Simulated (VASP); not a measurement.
# Mg2ZnO3 (Immm) in VASP: relaxation of cell and atoms with PBE

Aim: the relaxation of cell and atoms of Mg2ZnO3 with PBE.

Program: VASP 6.6.1. These are calculated values, not measurements. Logs are shortened: lines on timing, memory, paths and dates and some standing lists are left out, and cuts for length are marked.

## (1) The cell of the first run

Symmetry: Immm, No. 71, orthorhombic system. Conventional cell: a = 3.029 Å, b = 4.279 Å, c = 9.074 Å, α = 90.00°, β = 90.00°, γ = 90.00°. Mg (site symmetry mm2) has 6 O at 2.12 to 2.14 Å within 2.8 Å. Zn (site symmetry mmm) has 6 O at 2.14 to 2.17 Å within 2.8 Å. Within 2.8 Å of O (site symmetry mmm) lie 4 Mg at 2.13 Å and 2 Zn at 2.14 Å. Within 2.8 Å of O (site symmetry mm2) lie 4 Mg at 2.12 to 2.14 Å and 2 Zn at 2.17 Å.

## (2) Relaxation of cell and atoms, PBE

INCAR

```
ALGO     = Normal         # electronic algorithm
EDIFF    = 1E-7           # SCF threshold, eV
EDIFFG   = -0.01          # ionic threshold
ENCUT    = 600            # plane-wave cutoff, eV
GGA      = PE             # functional
IBRION   = 2              # ionic algorithm
ISIF     = 3              # what is computed and relaxed
ISMEAR   = 0              # smearing method
LASPH    = True           # aspherical terms in the spheres
LCHARG   = False          # write CHGCAR
LREAL    = False          # projectors in reciprocal space
LWAVE    = False          # write WAVECAR
NELM     = 60             # most SCF steps
NSW      = 100            # ionic steps
PREC     = Accurate       # precision mode
SIGMA    = 0.02           # smearing width, eV
```

KPOINTS

```
k-points
0
Gamma
  10 10 10
```

POSCAR

```
Mg2ZnO3
1.0
   -1.5146075817      2.1392759636      4.5369893015
    1.5146075817     -2.1392759636      4.5369893015
    1.5146075817      2.1392759636     -4.5369893015
Mg Zn O
2 1 3
Direct
    0.1656001359      0.1656001359      0.0000000000
    0.8343998641      0.8343998641      0.0000000000
    0.5000000000      0.5000000000      0.0000000000
    0.0000000000      0.5000000000      0.5000000000
    0.6710223321      0.1710223321      0.5000000000
    0.3289776679      0.8289776679      0.5000000000
```

Potentials or basis: VASP PAW PBE potentials, release 64 (Mg, Zn, O).

On the command line:

```sh
$ cat potpaw_PBE.64/Mg/POTCAR potpaw_PBE.64/Zn/POTCAR potpaw_PBE.64/O/POTCAR > POTCAR
$ mpirun -np 1 vasp_std > vasp.out
```

OUTCAR:

```text
EDIFF = 1E-7
   EDIFFG = -0.01
   ENCUT = 600
   GGA = PE
   IBRION = 2
   ISIF = 3
   ISMEAR = 0
   LASPH = True
   LREAL = False
   NELM = 60
   NSW = 100
   PREC = Accurate

 ion  position               nearest neighbor table
   1  0.166  0.166  0.000-   6 2.12   6 2.12   4 2.13   4 2.13   5 2.14   5 2.14   2 3.01   3 3.02
                             3 3.02   3 3.02   3 3.02   3 3.03   2 3.04   2 3.04   2 3.04   2 3.04
   2  0.834  0.834  0.000-   5 2.12   5 2.12   4 2.13   4 2.13   6 2.14   6 2.14   1 3.01   3 3.02
                             3 3.02   3 3.02   3 3.02   3 3.03   1 3.04   1 3.04   1 3.04   1 3.04
   3  0.500  0.500  0.000-   4 2.14   4 2.14   6 2.17   5 2.17   6 2.17   5 2.17   1 3.02   2 3.02
                             2 3.02   1 3.02   2 3.02   1 3.02   1 3.02   2 3.02   2 3.03   1 3.03
   4  0.000  0.500  0.500-   2 2.13   1 2.13   1 2.13   2 2.13   3 2.14   3 2.14
   5  0.671  0.171  0.500-   2 2.12   2 2.12   1 2.14   1 2.14   3 2.17   3 2.17
   6  0.329  0.829  0.500-   1 2.12   1 2.12   2 2.14   2 2.14   3 2.17   3 2.17

  LATTYP: Found a body centered orthorhombic cell.
 ALAT       =     3.0292151634
 B/A-ratio  =     1.4124291925
 C/A-ratio  =     2.9954883075

  Lattice vectors:

 A1 = (  -1.5146075817,   2.1392759636,   4.5369893015)
 A2 = (   1.5146075817,  -2.1392759636,   4.5369893015)
 A3 = (   1.5146075817,   2.1392759636,  -4.5369893015)

Analysis of symmetry for initial positions (statically):
=====================================================================
 Subroutine PRICEL returns:
 Original cell was already a primitive cell.

 Routine SETGRP: Setting up the symmetry group for a
 body centered orthorhombic supercell.

 Subroutine GETGRP returns: Found  8 space group operations
 (whereof  8 operations were pure point group operations)
 out of a pool of  8 trial point group operations.

The static configuration has the point symmetry D_2h.

Analysis of symmetry for dynamics (positions and initial velocities):
=====================================================================
 Subroutine PRICEL returns:
 Original cell was already a primitive cell.

 Routine SETGRP: Setting up the symmetry group for a
 body centered orthorhombic supercell.

 Subroutine GETGRP returns: Found  8 space group operations
 (whereof  8 operations were pure point group operations)
 out of a pool of  8 trial point group operations.

The dynamic configuration has the point symmetry D_2h.

 Subroutine INISYM returns: Found  8 space group operations
 (whereof  8 operations are pure point group operations),
 and found     1 'primitive' translations

----------------------------------------------------------------------------------------

                                     Primitive cell

  volume of cell :      58.8024

  direct lattice vectors                    reciprocal lattice vectors
    -1.514607582  2.139275964  4.536989302     0.000000000  0.233723937  0.110205241
     1.514607582 -2.139275964  4.536989302     0.330118511  0.000000000  0.110205241
     1.514607582  2.139275964 -4.536989302     0.330118511  0.233723937  0.000000000

  length of vectors
     5.239733743  5.239733743  5.239733743     0.258402929  0.348027911  0.404481285

  position of ions in fractional coordinates (direct lattice)
     0.165600136  0.165600136  0.000000000
     0.834399864  0.834399864  0.000000000
     0.500000000  0.500000000  0.000000000
     0.000000000  0.500000000  0.500000000
     0.671022332  0.171022332  0.500000000
     0.328977668  0.828977668  0.500000000

  ion indices of the primitive-cell ions
   primitive index   ion index
                 1           1
                 2           2
                 3           3
                 4           4
                 5           5
                 6           6

----------------------------------------------------------------------------------------

 KPOINTS: k-points

Automatic generation of k-mesh.
 Grid dimensions read from file:
 generate k-points for:   10   10   10

 Generating k-lattice:

  Cartesian coordinates                     Fractional coordinates (reciprocal lattice)
     0.000000000  0.023372394  0.011020524     0.100000000  0.000000000 -0.000000000
     0.033011851  0.000000000  0.011020524     0.000000000  0.100000000 -0.000000000
     0.033011851  0.023372394  0.000000000     0.000000000  0.000000000  0.100000000

  Length of vectors
     0.025840293  0.034802791  0.040448129

  Shift w.r.t. Gamma in fractional coordinates (k-lattice)
     0.000000000  0.000000000  0.000000000

 Subroutine IBZKPT returns following result:
 ===========================================

 Found    171 irreducible k-points:

 Following reciprocal coordinates:
            Coordinates               Weight
  0.000000  0.000000  0.000000      1.000000
  0.100000  0.000000  0.000000      4.000000
  0.200000  0.000000  0.000000      4.000000
  0.300000  0.000000  0.000000      4.000000
  0.400000  0.000000 -0.000000      4.000000
  0.500000  0.000000 -0.000000      2.000000
[... 16 lines left out ...]
 -0.400000  0.200000  0.000000      8.000000
 -0.300000  0.200000  0.000000      8.000000
 [... further k-points ...]
   k-points           NKPTS =    171   k-points in BZ     NKDIM =    171   number of bands    NBANDS=     21
   number of dos      NEDOS =    301   number of ions     NIONS =      6
   total plane-waves  NPLWV =  74088
   dimension x,y,z NGX =    42 NGY =   42 NGZ =   42
   dimension x,y,z NGXF=    84 NGYF=   84 NGZF=   84
   ions per type =               2   1   3
   NGX,Y,Z   is equivalent  to a cutoff of  13.33, 13.33, 13.33 a.u.
   NGXF,Y,Z  is equivalent  to a cutoff of  26.65, 26.65, 26.65 a.u.
 SYSTEM =  unknown system
   PREC   = accura    normal or accurate (medium, high low for compatibility)
   ISTART =      0    job   : 0-new  1-cont  2-samecut
   ICHARG =      2    charge: 1-file 2-atom 10-const
   ISPIN  =      1    spin polarized calculation?
   LNONCOLLINEAR =      F non collinear calculations
   LSORBIT =      F    spin-orbit coupling
   LASPH  =      T    aspherical Exc in radial PAW
   ENCUT  =  600.0 eV  44.10 Ry    6.64 a.u.  10.47 10.47 10.47*2*pi/ulx,y,z
   NELM   =     60;   NELMIN=  2; NELMDL= -5     # of ELM steps
   EDIFF  = 0.1E-06   stopping-criterion for ELM
   LREAL  =      F    real-space projection
   EDIFFG = -.1E-01   stopping-criterion for IOM
   NSW    =    100    number of steps for IOM
   IBRION =      2    ionic relax: 0-MD 1-quasi-New 2-CG
   NFREE  =      1    steps in history (QN), initial steepest desc. (CG)
   ISIF   =      3    stress and relaxation
   ISYM   =      2    0-nonsym 1-usesym 2-fastsym
   POTIM  = 0.5000    time-step for ionic-motion
   TEBEG  =    0.0;   TEEND  =   0.0 temperature during run
   PSTRESS=    0.0 pullay stress
   NELECT =      34.0000    total number of electrons
   NUPDOWN=      -1.0000    fix difference up-down
   EMIN   =  10.00;   EMAX   =-10.00  energy-range for DOS
   EFERMI =   0.00;   METHOD = LEGACY
   ISMEAR =     0;   SIGMA  =   0.02  broadening in eV -4-tet -1-fermi 0-gaus
   EFERMI_NEDOS =   21; number of points for ismear=-14 and -15
   IALGO  =     38    algorithm
   IMIX   =      4    mixing-type and parameters
     AMIX     =   0.40;   BMIX     =  1.00
     AMIX_MAG =   1.60;   BMIX_MAG =  1.00
  volume/ion in A,a.u.               =       9.80        66.14
  Fermi-wavevector in a.u.,A,eV,Ry     =   1.363859  2.577320 25.308363  1.860112
  Thomas-Fermi vector in A             =   2.490226
   LORBIT       =      0    0 simple, 1 ext, 2 COOP (PROOUT), +10 PAW based schemes
   GGA     = PE    functional components
   LHFCALC =     F    Hartree Fock is set to
   AEXX    =    0.0000 exact exchange contribution
   IVDW    =     0    specifies the selected vdW correction
   LEPSILON=     F    determine dielectric tensor
   LRPA    =     F    only Hartree local field effects (RPA)
 conjugate gradient relaxation of ions
 non-spin polarized calculation
 Gauss-broadening in eV      SIGMA  =   0.02
  energy-cutoff  :      600.00
  volume of cell :       58.80
 maximum number of plane-waves:      1982
 NGX is ok and might be reduce to    42
   NGX = 21   NGY = 21   NGZ = 21

--------------------------------------- Ionic step        1  -------------------------------------------

 number of electron      33.9999996 magnetization

 Free energy of the ion-electron system (eV)
  ---------------------------------------------------
  ext. energy  EPLUGINS =         0.00000000
  ---------------------------------------------------
  free energy    TOTEN  =       -32.49834322 eV

  energy without entropy =      -32.49834322  energy(sigma->0) =      -32.49834322

------------------------ aborting loop because EDIFF is reached ----------------------------------------

  FORCE on cell =-STRESS in cart. coord.  units (eV):
  Direction    XX          YY          ZZ          XY          YZ          ZX
  --------------------------------------------------------------------------------------
  -------------------------------------------------------------------------------------
  Total       -0.1265031     -0.1648225     -0.1450782      0.0000000      0.0000000      0.0000000
  in kB       -3.4468077     -4.4908899     -3.9529192      0.0000000      0.0000000      0.0000000
  external PRESSURE =      -3.9635389 kB  Pullay stress =       0.0000000 kB
[... 105 lines left out ...]
  energy  without entropy=      -32.4987929729  energy(sigma->0) =      -32.49879297

--------------------------------------- Ionic step        4  -------------------------------------------

 number of electron      33.9999996 magnetization

 Free energy of the ion-electron system (eV)
  ---------------------------------------------------
  ext. energy  EPLUGINS =         0.00000000
  ---------------------------------------------------
  free energy    TOTEN  =       -32.49886446 eV

  energy without entropy =      -32.49886446  energy(sigma->0) =      -32.49886446

 E-fermi :   3.1322     XC(G=0): -11.3478

 val. band max:        3.0054504424   @ k =   0.5000   0.1000   0.0000
 cond. band min:       5.6936011247   @ k =   0.0000   0.0000   0.0000
 fundamental gap:      2.6881506822
 Fermi energy:         3.1322126345

 k-point     1 :       0.0000    0.0000    0.0000
  band No.  band energies     occupation
      1     -14.7426      2.00000
      2     -13.3788      2.00000
      3     -13.2256      2.00000
      4      -2.3407      2.00000
      5      -1.8631      2.00000
      6      -1.7690      2.00000
[... 550 lines left out ...]
      5      -2.2015      2.00000
      6      -1.9683      2.00000
[... 13 lines left out ...]
     20      11.8953      0.00000
     21      12.6509      0.00000

 [... further k-points ...]
[... 5 lines left out ...]
  --------------------------------------------------------------------------------------
  -------------------------------------------------------------------------------------
  Total        0.0053085     -0.0076320      0.0159101      0.0000000      0.0000000      0.0000000
  in kB        0.1450616     -0.2085547      0.4347674      0.0000000      0.0000000      0.0000000
  external PRESSURE =       0.1237581 kB  Pullay stress =       0.0000000 kB
[... 21 lines left out ...]
  FREE ENERGIE OF THE ION-ELECTRON SYSTEM (eV)
  ---------------------------------------------------
  free  energy   TOTEN  =       -32.4988644612 eV

  energy  without entropy=      -32.4988644612  energy(sigma->0) =      -32.49886446

 reached required accuracy - stopping structural energy minimisation
```

It took 6.4 min on 1 thread of Intel Xeon 6975P-C (Granite Rapids), shared host; peak memory 0.48 GiB.

Results:

```yaml
Free_energy: -32.4989 eV
Relaxed_volume: 9.77 Å³/atom
Relaxed_cell: a = 5.235 Å, b = 5.235 Å, c = 5.235 Å, α = 146.39°, β = 131.83°, γ = 60.02°
Space_group_after_relaxing_to_0.05_Å: Immm (No. 71)
Energy_gained_by_relaxing: 0.1 meV/atom
Ionic_steps: 4
Pressure_after_relaxing: 0.0 GPa
Band_gap_on_the_k_mesh: 2.69 eV, indirect (least direct gap 3.31 eV)
```

Forces in eV/Å, atoms in the order of the input:
```
Mg   0.000  0.000  0.003
Mg   0.000  0.000 -0.003
Zn   0.000  0.000  0.000
O    0.000  0.000  0.000
O    0.000  0.000  0.000
O    0.000  0.000  0.000
```

The path:
| step | energy change (eV) | largest force (eV/Å) | pressure (GPa) | volume (Å³) |
| --- | --- | --- | --- | --- |
| 1 | 0.0000 | 0.0634 | -0.40 | 58.80 |
| 2 | -0.0005 | 0.0256 | 0.11 | 58.60 |
| 3 | -0.0004 | 0.0248 | 0.16 | 58.59 |
| 4 | -0.0005 | 0.0025 | 0.01 | 58.63 |

Final structure:
```yaml
crystal:
  lattice:
    - [-1.51349, 2.13649, 4.53300]
    - [1.51349, -2.13649, 4.53300]
    - [1.51349, 2.13649, -4.53300]
  atoms:
    - { symbol: Mg, position: [0.16563, 0.16563, 0.00000] }
    - { symbol: Mg, position: [0.83437, 0.83437, 0.00000] }
    - { symbol: Zn, position: [0.50000, 0.50000, 0.00000] }
    - { symbol: O, position: [0.00000, 0.50000, 0.50000] }
    - { symbol: O, position: [0.67157, 0.17157, 0.50000] }
    - { symbol: O, position: [0.32843, 0.82843, 0.50000] }
```

Levels at points of the mesh, in eV from the valence-band top:
```
           k point  band 15  band 16  band 17  band 18  band 19  band 20
(0.00, 0.00, 0.00)    -0.64    -0.63    -0.62     2.69     8.89     9.16
(0.50, 0.00, 0.00)    -1.08    -0.40     0.00     6.18     6.62     7.00
(0.00, 0.50, 0.00)    -1.86    -1.59    -0.68     5.86     8.46     9.33
(0.50, 0.50, 0.00)    -1.57    -0.45    -0.15     6.57     8.12     8.93
(0.50, 0.50, 0.50)    -1.01    -0.97    -0.05     4.92     6.52     8.20
```

A k mesh can miss the band edges.
